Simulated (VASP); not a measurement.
# CuO (P1) in VASP: single point with PBEsol

Aim: the single point of CuO with PBEsol.

All numbers are computed with VASP 6.6.1; they aren't measurements. Logs are shortened: lines on timing, memory, paths and dates and some standing lists are left out, and cuts for length are marked.

**1. The cell of the first run**

The typed cell holds 4 atoms: a = 2.904 Å, b = 2.904 Å, c = 5.132 Å, α = 97.78°, β = 97.78°, γ = 72.32°.

**2. Single point, PBEsol**

Contents of INCAR:

```
SYSTEM = CuO
PREC = Accurate ; ENCUT = 520
EDIFF = 1E-7 ; ISMEAR = 0
SIGMA = 0.1 ; LREAL = .False.
LASPH = .True. ; NELM = 80
ALGO = Normal ; ISIF = 2
LWAVE = .False. ; LCHARG = .False.
GGA = PS ; NBANDS = 25
```

Contents of KPOINTS:

```
Automatic mesh
0
Gamma
  8 8 4
  0 0 0
```

Contents of POSCAR:

```
CuO
1.0
    2.3446500000     -1.7134000000      0.0000000000
    2.3446500000      1.7134000000      0.0000000000
   -0.8605500000      0.0000000000      5.0594400000
Cu O
2 2
Direct
    1.1723000000      0.8457000000      0.0000000000
    0.7421000000     -0.8457000000      2.5297000000
    2.0724000000     -0.2841000000      1.2836000000
    1.6421000000      0.2841000000      3.8133000000
```

Potentials or basis: VASP PAW PBE potentials, release 64 (Cu, O).

Command:

```sh
> cat potpaw_PBE.64/Cu/POTCAR potpaw_PBE.64/O/POTCAR > POTCAR
> mpirun -np 1 vasp_std > vasp.out
```

OUTCAR:

```text
SYSTEM = CuO
   PREC = Accurate
   ENCUT = 520
   EDIFF = 1E-7
   ISMEAR = 0
   LREAL = .False.
   LASPH = .True.
   NELM = 80
   ISIF = 2
   GGA = PS

 ion  position               nearest neighbor table
   1  0.172  0.846  0.000-   3 1.64   4 1.91   4 2.00   2 2.70
   2  0.742  0.154  0.530-   4 1.50   3 1.81   1 2.70
   3  0.072  0.716  0.284-   1 1.64   2 1.81
   4  0.642  0.284  0.813-   2 1.50   1 1.91   1 2.00

  LATTYP: Found a base centered monoclinic cell.
 ALAT       =     4.6893000000
 B/A-ratio  =     0.7307700510
 C/A-ratio  =     1.0944283424
 COS(beta)  =    -0.1676798048

  Lattice vectors:

 A1 = (   2.3446500000,  -1.7134000000,   0.0000000000)
 A2 = (   2.3446500000,   1.7134000000,   0.0000000000)
 A3 = (  -0.8605500000,   0.0000000000,   5.0594400000)

Analysis of symmetry for initial positions (statically):
=====================================================================
 Subroutine PRICEL returns:
 Original cell was already a primitive cell.

 Routine SETGRP: Setting up the symmetry group for a
 base centered monoclinic supercell.

 Subroutine GETGRP returns: Found  1 space group operations
 (whereof  1 operations were pure point group operations)
 out of a pool of  4 trial point group operations.

The static configuration has the point symmetry C_1 .

Analysis of symmetry for dynamics (positions and initial velocities):
=====================================================================
 Subroutine PRICEL returns:
 Original cell was already a primitive cell.

 Routine SETGRP: Setting up the symmetry group for a
 base centered monoclinic supercell.

 Subroutine GETGRP returns: Found  1 space group operations
 (whereof  1 operations were pure point group operations)
 out of a pool of  4 trial point group operations.

The dynamic configuration has the point symmetry C_1 .

 Subroutine INISYM returns: Found  1 space group operations
 (whereof  1 operations are pure point group operations),
 and found     1 'primitive' translations

----------------------------------------------------------------------------------------

                                     Primitive cell

  volume of cell :      40.6508

  direct lattice vectors                    reciprocal lattice vectors
     2.344650000 -1.713400000  0.000000000     0.213251445 -0.291817439  0.036271510
[... 89 lines left out ...]
   NELM   =     80;   NELMIN=  2; NELMDL= -5     # of ELM steps
   EDIFF  = 0.1E-06   stopping-criterion for ELM
   LREAL  =      F    real-space projection
   EDIFFG = 0.1E-05   stopping-criterion for IOM
   NSW    =      0    number of steps for IOM
   IBRION =     -1    ionic relax: 0-MD 1-quasi-New 2-CG
   NFREE  =      0    steps in history (QN), initial steepest desc. (CG)
   ISIF   =      2    stress and relaxation
   ISYM   =      2    0-nonsym 1-usesym 2-fastsym
   POTIM  = 0.5000    time-step for ionic-motion
   TEBEG  =    0.0;   TEEND  =   0.0 temperature during run
   PSTRESS=    0.0 pullay stress
   NELECT =      34.0000    total number of electrons
   NUPDOWN=      -1.0000    fix difference up-down
   EMIN   =  10.00;   EMAX   =-10.00  energy-range for DOS
   EFERMI =   0.00;   METHOD = LEGACY
   ISMEAR =     0;   SIGMA  =   0.10  broadening in eV -4-tet -1-fermi 0-gaus
   EFERMI_NEDOS =   21; number of points for ismear=-14 and -15
   IALGO  =     38    algorithm
   IMIX   =      4    mixing-type and parameters
     AMIX     =   0.40;   BMIX     =  1.00
     AMIX_MAG =   1.60;   BMIX_MAG =  1.00
  volume/ion in A,a.u.               =      10.16        68.58
  Fermi-wavevector in a.u.,A,eV,Ry     =   1.542451  2.914810 32.370373  2.379155
  Thomas-Fermi vector in A             =   2.648254
   LORBIT       =      0    0 simple, 1 ext, 2 COOP (PROOUT), +10 PAW based schemes
   GGA     = PS    functional components
   LHFCALC =     F    Hartree Fock is set to
   AEXX    =    0.0000 exact exchange contribution
   IVDW    =     0    specifies the selected vdW correction
   LEPSILON=     F    determine dielectric tensor
   LRPA    =     F    only Hartree local field effects (RPA)
 non-spin polarized calculation
 Gauss-broadening in eV      SIGMA  =   0.10
  energy-cutoff  :      520.00
  volume of cell :       40.65
 maximum number of plane-waves:      1129
 NGX is ok and might be reduce to    24

 number of electron      33.9999994 magnetization

 Free energy of the ion-electron system (eV)
  ---------------------------------------------------
  ext. energy  EPLUGINS =         0.00000000
  ---------------------------------------------------
  free energy    TOTEN  =       -18.07276254 eV

  energy without entropy =      -18.04756549  energy(sigma->0) =      -18.06016401

 E-fermi :   5.2077     XC(G=0): -12.1170

 val. band max:        5.2010092766   @ k =   0.2500   0.1250   0.2500
 cond. band min:       5.2092040127   @ k =   0.1250   0.1250   0.2500
 fundamental gap:      0.0081947361
 Fermi energy:         5.2077203375

 k-point     1 :       0.0000    0.0000    0.0000
  band No.  band energies     occupation
      1     -14.9015      2.00000
      2     -13.3471      2.00000
      3      -2.6577      2.00000
      4      -1.3035      2.00000
      5      -0.3694      2.00000
      6       0.3067      2.00000
[... 661 lines left out ...]
     24      17.6253      0.00000
     25      19.7639      0.00000

 [... further k-points ...]

------------------------ aborting loop because EDIFF is reached ----------------------------------------

  FORCE on cell =-STRESS in cart. coord.  units (eV):
  Direction    XX          YY          ZZ          XY          YZ          ZX
  --------------------------------------------------------------------------------------
  -------------------------------------------------------------------------------------
  Total        3.3575382      1.0578386     22.3156752     -0.4994396      4.7963080     -4.3091374
  in kB      132.3312193     41.6927693    879.5314728    -19.6844985    189.0376958   -169.8367579
  external PRESSURE =     351.1851538 kB  Pullay stress =       0.0000000 kB

 VOLUME and BASIS-vectors are now :
 -----------------------------------------------------------------------------
  energy-cutoff  :      520.00
  volume of cell :       40.65
      direct lattice vectors                 reciprocal lattice vectors
     2.344650000 -1.713400000  0.000000000     0.213251445 -0.291817439  0.036271510
     2.344650000  1.713400000  0.000000000     0.213251445  0.291817439  0.036271510
    -0.860550000  0.000000000  5.059440000     0.000000000  0.000000000  0.197650333

 POSITION                                       TOTAL-FORCE (eV/Angst)
 -----------------------------------------------------------------------------------
      2.38685      1.15380      0.00000         2.307562     -0.144310     -3.802370
      1.64591     -1.00714      2.67999         1.212989     -2.992617    -11.326687
      1.60424      1.10257      1.43486        -1.972038     -0.496611      3.984755
      1.47173     -0.61340      4.11484        -1.548512      3.633538     11.144303
 -----------------------------------------------------------------------------------
    total drift:                               -0.000277      0.000360      0.000740

  FREE ENERGIE OF THE ION-ELECTRON SYSTEM (eV)
  ---------------------------------------------------
  free  energy   TOTEN  =       -18.0727625357 eV

  energy  without entropy=      -18.0475654886  energy(sigma->0) =      -18.06016401
```

Wall time 1.9 min (1 thread of Intel Xeon Platinum 8488C (Sapphire Rapids), shared host); peak memory 0.23 GiB.

Results:

| Quantity | Value |
| --- | --- |
| Free energy | -18.0728 eV |
| Pressure | 35.1 GPa |
| Largest force | 11.824 eV/Å |
| Band gap on the k mesh | zero (bands 17 and 18 overlap by 0.67 eV) |

Forces in eV/Å, atoms in the order of the input:
```
Cu    2.308  -0.144  -3.802
Cu    1.213  -2.993 -11.327
O    -1.972  -0.497   3.985
O    -1.549   3.634  11.144
```

Caveat: the stress differs along the axes, from 4 to 88 GPa; the PAW data sets were made with another functional, which shifts forces and pressure a little; semilocal functionals often make such compounds metallic where correlation or magnetic order opens a gap, which also shifts bond lengths. With open d or f shells a metallic result of PBEsol can be an artefact of self-interaction; +U or a hybrid may open a gap.
